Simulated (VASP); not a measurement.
Runs of VASP 6.6.1 on LaReN3. The structure is that of space group Pm-3m (No. 221), or close to it. The cells are those of the table. 

```csv
task,cell,gap on the mesh (eV),pressure (GPa)
relaxation of cell and atoms,"relaxed to 10 GPa from a = 3.955 Å, 5 atoms",none,10.0
single point,"a = 3.857 Å, 5 atoms",none,(a)
relaxation of cell and atoms,"relaxed to -2 GPa from a = 3.955 Å, 5 atoms",none,-2.1
relaxation of cell and atoms,"relaxed to 5 GPa from a = 3.955 Å, 5 atoms",none,4.9
single point,"a = 3.899 Å, 5 atoms",none,3.2
single point,"a = 3.877 Å, 5 atoms",none,8.5
single point,"a = 3.890 Å, 5 atoms",none,5.3
```

Alike in all rows: level LDA; potentials or basis VASP PAW LDA potentials, release 64 (La, Re, N); no spin polarisation; k mesh 7 × 7 × 7; cutoff (eV) 600; smearing fermi-dirac 0.1 eV.

Estimate the missing entries.

(a) 13.7.

Caveats: spin-orbit coupling is left out, which moves the levels of the heavy elements; an odd number of electrons without spin polarisation forces a metal; a magnetic or distorted state may lie lower; the cell stands under pressure (at least some runs); the cell is relaxed towards a set pressure, so the run minimises the enthalpy, not the energy (at least some runs).

A k mesh can miss the band edges, and the runs leave out spin-orbit coupling on La, Re.

A gap of «none» marks levels without a gap at the run's occupations.

Wall times with 5 atoms in the input: LDA single point (4 runs), 29 to 62 s each; LDA cell relaxation (3 runs), 79 s to 2.3 min each. They ran on one MPI rank of Intel Xeon (Emerald Rapids) or Intel Xeon 8481C. Launch command: `mpirun -np 1 vasp_std > vasp.out`. The times give a sense of scale, and aren't a controlled comparison. The hosts were shared with other jobs, which can slow a run.
